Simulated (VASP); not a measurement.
# Al3B2N (Cmmm) in VASP: a series of runs

Runs on Al3B2N. Level: PBE. Tasks: single point, relaxation of cell and atoms.

Everything below comes from runs of VASP 6.6.1. Logs are shortened: lines on timing, memory, paths and dates and some standing lists are left out, and cuts for length are marked.

### 1 The cell of the first run

The structure is orthorhombic, space group Cmmm (No. 65). Conventional cell: a = 5.461 Å, b = 8.328 Å, c = 2.718 Å, α = 90.00°, β = 90.00°, γ = 90.00°. Al (site symmetry mmm) has 2 B at 1.80 Å within 2.4 Å. Al (site symmetry 2/m) has 4 B at 1.95 Å within 2.6 Å. Within 2.4 Å of B (site symmetry m2m) lie 5 Al at 1.80 to 1.95 Å and 1 N at 2.37 Å. Within 3.1 Å of N (site symmetry mmm) lie 2 B at 2.37 Å and 2 N at 2.72 Å and 10 Al at 2.73 to 2.84 Å.

The cell was generated, and may not be a known phase.

### 2 Single point, PBE

Input file INCAR:

```
PREC = Accurate ; ENCUT = 520
EDIFF = 1E-7 ; ISMEAR = 0
SIGMA = 0.1 ; LREAL = F
LASPH = T ; NELM = 60
ALGO = Normal ; ISIF = 2
LWAVE = F ; LCHARG = T
GGA = PE ; LELF = T
LVHAR = T ; NBANDS = 19
```

Input file KPOINTS:

```
regular mesh
0
Gamma
  4 4 6
```

Input file POSCAR:

```
Al3B2N
1.0
    2.7305174500     -4.1638298700      0.0000000000
    2.7305174500      4.1638298700      0.0000000000
    0.0000000000      0.0000000000      2.7179483800
Al B N
3 2 1
Direct
    0.0000000000      0.0000000000      0.0000000000
    0.5000000000      0.0000000000      0.5000000000
    0.0000000000      0.5000000000      0.5000000000
    0.2156325000      0.7843675000      0.0000000000
    0.7843675000      0.2156325000      0.0000000000
    0.5000000000      0.5000000000      0.0000000000
```

Potentials or basis: VASP PAW PBE potentials, release 64 (Al, B, N).

The run is started by

```console
cat potpaw_PBE.64/Al/POTCAR potpaw_PBE.64/B/POTCAR potpaw_PBE.64/N/POTCAR > POTCAR
mpirun -np 1 vasp_std > vasp.out
```

OUTCAR:

```text
PREC = Accurate
   ENCUT = 520
   EDIFF = 1E-7
   ISMEAR = 0
   LREAL = F
   LASPH = T
   NELM = 60
   ISIF = 2
   GGA = PE

 ion  position               nearest neighbor table
   1  0.000  0.000  0.000-   4 1.80   5 1.80   2 2.84   3 2.84   2 2.84   3 2.84   3 2.84   3 2.84
                             2 2.84   2 2.84
   2  0.500  0.000  0.500-   4 1.95   5 1.95   4 1.95   5 1.95   3 2.73   3 2.73   1 2.84   1 2.84
                             1 2.84   1 2.84
   3  0.000  0.500  0.500-   4 1.95   5 1.95   4 1.95   5 1.95   2 2.73   2 2.73   1 2.84   1 2.84
                             1 2.84   1 2.84
   4  0.216  0.784  0.000-   1 1.80   2 1.95   3 1.95   2 1.95   3 1.95
   5  0.784  0.216  0.000-   1 1.80   2 1.95   3 1.95   2 1.95   3 1.95
   6  0.500  0.500  0.000-

  LATTYP: Found a base centered orthorhombic cell.
 ALAT       =     5.4610349000
 B/A-ratio  =     1.5249233694
 C/A-ratio  =     0.4976984088

  Lattice vectors:

 A1 = (   2.7305174500,  -4.1638298700,   0.0000000000)
 A2 = (   2.7305174500,   4.1638298700,   0.0000000000)
 A3 = (   0.0000000000,   0.0000000000,   2.7179483800)

Analysis of symmetry for initial positions (statically):
=====================================================================
 Subroutine PRICEL returns:
 Original cell was already a primitive cell.

 Routine SETGRP: Setting up the symmetry group for a
 base centered orthorhombic supercell.

 Subroutine GETGRP returns: Found  8 space group operations
 (whereof  8 operations were pure point group operations)
 out of a pool of  8 trial point group operations.

The static configuration has the point symmetry D_2h.

Analysis of symmetry for dynamics (positions and initial velocities):
=====================================================================
 Subroutine PRICEL returns:
 Original cell was already a primitive cell.

 Routine SETGRP: Setting up the symmetry group for a
 base centered orthorhombic supercell.

 Subroutine GETGRP returns: Found  8 space group operations
 (whereof  8 operations were pure point group operations)
 out of a pool of  8 trial point group operations.

The dynamic configuration has the point symmetry D_2h.

 Subroutine INISYM returns: Found  8 space group operations
 (whereof  8 operations are pure point group operations),
 and found     1 'primitive' translations

----------------------------------------------------------------------------------------

                                     Primitive cell

  volume of cell :      61.8029

  direct lattice vectors                    reciprocal lattice vectors
     2.730517450 -4.163829870  0.000000000     0.183115475 -0.120081755  0.000000000
     2.730517450  4.163829870  0.000000000     0.183115475  0.120081755  0.000000000
     0.000000000  0.000000000  2.717948380     0.000000000  0.000000000  0.367924574

  length of vectors
     4.979277531  4.979277531  2.717948380     0.218976951  0.218976951  0.367924574

  position of ions in fractional coordinates (direct lattice)
     0.000000000  0.000000000  0.000000000
     0.500000000  0.000000000  0.500000000
     0.000000000  0.500000000  0.500000000
     0.215632500  0.784367500  0.000000000
     0.784367500  0.215632500  0.000000000
     0.500000000  0.500000000  0.000000000

  ion indices of the primitive-cell ions
   primitive index   ion index
                 1           1
                 2           2
                 3           3
                 4           4
                 5           5
                 6           6

----------------------------------------------------------------------------------------

 KPOINTS: regular mesh

Automatic generation of k-mesh.
 Grid dimensions read from file:
 generate k-points for:    4    4    6

 Generating k-lattice:

  Cartesian coordinates                     Fractional coordinates (reciprocal lattice)
     0.045778869 -0.030020439  0.000000000     0.250000000  0.000000000  0.000000000
     0.045778869  0.030020439  0.000000000     0.000000000  0.250000000  0.000000000
     0.000000000  0.000000000  0.061320762     0.000000000  0.000000000  0.166666667

  Length of vectors
     0.054744238  0.054744238  0.061320762

  Shift w.r.t. Gamma in fractional coordinates (k-lattice)
     0.000000000  0.000000000  0.000000000

 Subroutine IBZKPT returns following result:
 ===========================================

 Found     28 irreducible k-points:

 Following reciprocal coordinates:
            Coordinates               Weight
  0.000000  0.000000  0.000000      1.000000
  0.250000  0.000000  0.000000      4.000000
  0.500000  0.000000  0.000000      2.000000
  0.250000  0.250000  0.000000      2.000000
  0.500000  0.250000  0.000000      4.000000
 -0.250000  0.250000  0.000000      2.000000
[... 16 lines left out ...]
  0.250000  0.000000  0.500000      4.000000
  0.500000  0.000000  0.500000      2.000000
 [... further k-points ...]
   k-points           NKPTS =     28   k-points in BZ     NKDIM =     28   number of bands    NBANDS=     19
   number of dos      NEDOS =    301   number of ions     NIONS =      6
   total plane-waves  NPLWV =  32000
   dimension x,y,z NGX =    40 NGY =   40 NGZ =   20
   dimension x,y,z NGXF=    80 NGYF=   80 NGZF=   40
   ions per type =               3   2   1
   NGX,Y,Z   is equivalent  to a cutoff of  13.36, 13.36, 12.23 a.u.
   NGXF,Y,Z  is equivalent  to a cutoff of  26.71, 26.71, 24.47 a.u.
 SYSTEM =  unknown system
   PREC   = accura    normal or accurate (medium, high low for compatibility)
   ISTART =      0    job   : 0-new  1-cont  2-samecut
   ICHARG =      2    charge: 1-file 2-atom 10-const
   ISPIN  =      1    spin polarized calculation?
   LNONCOLLINEAR =      F non collinear calculations
   LSORBIT =      F    spin-orbit coupling
   LASPH  =      T    aspherical Exc in radial PAW
   ENCUT  =  520.0 eV  38.22 Ry    6.18 a.u.   9.26  9.26  5.05*2*pi/ulx,y,z
   NELM   =     60;   NELMIN=  2; NELMDL= -5     # of ELM steps
   EDIFF  = 0.1E-06   stopping-criterion for ELM
   LREAL  =      F    real-space projection
   EDIFFG = 0.1E-05   stopping-criterion for IOM
   NSW    =      0    number of steps for IOM
   IBRION =     -1    ionic relax: 0-MD 1-quasi-New 2-CG
   NFREE  =      0    steps in history (QN), initial steepest desc. (CG)
   ISIF   =      2    stress and relaxation
   ISYM   =      2    0-nonsym 1-usesym 2-fastsym
   POTIM  = 0.5000    time-step for ionic-motion
   TEBEG  =    0.0;   TEEND  =   0.0 temperature during run
   PSTRESS=    0.0 pullay stress
   NELECT =      20.0000    total number of electrons
   NUPDOWN=      -1.0000    fix difference up-down
   EMIN   =  10.00;   EMAX   =-10.00  energy-range for DOS
   EFERMI =   0.00;   METHOD = LEGACY
   ISMEAR =     0;   SIGMA  =   0.10  broadening in eV -4-tet -1-fermi 0-gaus
   EFERMI_NEDOS =   21; number of points for ismear=-14 and -15
   IALGO  =     38    algorithm
   IMIX   =      4    mixing-type and parameters
     AMIX     =   0.40;   BMIX     =  1.00
     AMIX_MAG =   1.60;   BMIX_MAG =  1.00
  volume/ion in A,a.u.               =      10.30        69.51
  Fermi-wavevector in a.u.,A,eV,Ry     =   1.123954  2.123965 17.187860  1.263272
  Thomas-Fermi vector in A             =   2.260623
   LORBIT       =      0    0 simple, 1 ext, 2 COOP (PROOUT), +10 PAW based schemes
   GGA     = PE    functional components
   LHFCALC =     F    Hartree Fock is set to
   AEXX    =    0.0000 exact exchange contribution
   IVDW    =     0    specifies the selected vdW correction
   LEPSILON=     F    determine dielectric tensor
   LRPA    =     F    only Hartree local field effects (RPA)
 non-spin polarized calculation
 Gauss-broadening in eV      SIGMA  =   0.10
  energy-cutoff  :      520.00
  volume of cell :       61.80
 maximum number of plane-waves:      1696
 NGX is ok and might be reduce to    40

 number of electron      20.0000001 magnetization

 Free energy of the ion-electron system (eV)
  ---------------------------------------------------
  ext. energy  EPLUGINS =         0.00000000
  ---------------------------------------------------
  free energy    TOTEN  =       -22.95145479 eV

  energy without entropy =      -22.93144759  energy(sigma->0) =      -22.94145119

 E-fermi :   8.1541     XC(G=0): -11.1579

 val. band max:        8.1441011109   @ k =  -0.2500   0.2500   0.0000
 cond. band min:       8.1619223436   @ k =   0.5000   0.2500   0.1667
 fundamental gap:      0.0178212328
 Fermi energy:         8.1540788541

 k-point     1 :       0.0000    0.0000    0.0000
  band No.  band energies     occupation
      1      -6.5966      2.00000
      2      -3.3253      2.00000
      3      -1.1019      2.00000
      4       0.6707      2.00000
      5       2.1642      2.00000
      6       2.8505      2.00000
[... 11 lines left out ...]
     18      17.5765      0.00000
     19      19.3835      0.00000

 k-point     2 :       0.2500    0.0000    0.0000
  band No.  band energies     occupation
      1      -6.3340      2.00000
      2      -3.6497      2.00000
      3      -2.0744      2.00000
      4       1.1482      2.00000
      5       2.0145      2.00000
      6       3.7696      2.00000
[... 11 lines left out ...]
     18      17.5060      0.00000
     19      19.0513      0.00000

 k-point     3 :       0.5000    0.0000    0.0000
  band No.  band energies     occupation
      1      -5.9462      2.00000
      2      -4.1864      2.00000
      3      -2.5628      2.00000
      4       0.8019      2.00000
      5       3.4177      2.00000
      6       4.3309      2.00000
[... 434 lines left out ...]
      1      -4.5462      2.00000
      2      -0.3629      2.00000
      3      -0.0700      2.00000
      4       1.2953      2.00000
      5       2.0263      2.00000
      6       3.9349      2.00000
[... 11 lines left out ...]
     18      15.4937      0.00000
     19      17.2001      0.00000

 k-point    24 :       0.5000    0.0000    0.5000
  band No.  band energies     occupation
      1      -4.4505      2.00000
      2      -0.4618      2.00000
      3       0.6518      2.00000
      4       0.7273      2.00000
      5       1.0900      2.00000
      6       3.7591      2.00000
[... 11 lines left out ...]
     18      15.3823      0.00000
     19      17.0413      0.00000

 [... further k-points ...]

------------------------ aborting loop because EDIFF is reached ----------------------------------------

  FORCE on cell =-STRESS in cart. coord.  units (eV):
  Direction    XX          YY          ZZ          XY          YZ          ZX
  --------------------------------------------------------------------------------------
  -------------------------------------------------------------------------------------
  Total       18.8866893     15.8806156     20.7085874     -0.0000000      0.0000000      0.0000000
  in kB      489.6178991    411.6885440    536.8487239     -0.0000000      0.0000000      0.0000000
  external PRESSURE =     479.3850557 kB  Pullay stress =       0.0000000 kB

 VOLUME and BASIS-vectors are now :
 -----------------------------------------------------------------------------
  energy-cutoff  :      520.00
  volume of cell :       61.80
      direct lattice vectors                 reciprocal lattice vectors
     2.730517450 -4.163829870  0.000000000     0.183115475 -0.120081755  0.000000000
     2.730517450  4.163829870  0.000000000     0.183115475  0.120081755  0.000000000
     0.000000000  0.000000000  2.717948380     0.000000000  0.000000000  0.367924574

 POSITION                                       TOTAL-FORCE (eV/Angst)
 -----------------------------------------------------------------------------------
      0.00000      0.00000      0.00000         0.000000     -0.000000      0.000000
      1.36526     -2.08191      1.35897        -0.000000     -0.000000      0.000000
      1.36526      2.08191      1.35897         0.000000     -0.000000      0.000000
      2.73052      2.36812      0.00000         0.000000     -3.579885     -0.000000
      2.73052     -2.36812      0.00000         0.000000      3.579885      0.000000
      2.73052      0.00000      0.00000         0.000000      0.000000      0.000000
 -----------------------------------------------------------------------------------
    total drift:                                0.000000      0.000000     -0.000000

  FREE ENERGIE OF THE ION-ELECTRON SYSTEM (eV)
  ---------------------------------------------------
  free  energy   TOTEN  =       -22.9514547861 eV

  energy  without entropy=      -22.9314475943  energy(sigma->0) =      -22.94145119
```

Run time: 19 s. Hardware: 1 thread of AMD EPYC 9R45 (Zen 5), shared host; peak memory 0.16 GiB.

Results:

* Free energy: -22.9515 eV
* Pressure: 47.9 GPa
* Largest force: 3.580 eV/Å
* Band gap on the k mesh: zero (bands 10 and 11 overlap by 2.39 eV)

Forces in eV/Å, atoms in the order of the input:
```
Al   0.000  0.000  0.000
Al   0.000  0.000  0.000
Al   0.000  0.000  0.000
B    0.000 -3.580  0.000
B    0.000  3.580  0.000
N    0.000  0.000  0.000
```

Stress tensor (GPa, compression positive):
```
48.96  0.00  0.00
 0.00 41.17  0.00
 0.00  0.00 53.68
```

Caveat: the k points lie up to 0.39 Å⁻¹ apart, too coarse for converged energies and pressures of a metal; forces of over 1 eV/Å act on the atoms, so gaps and moduli don't describe the material at rest.

[end of part 1 of 2]

The gap in the log of VASP goes by the Fermi energy; the results here count the filled bands.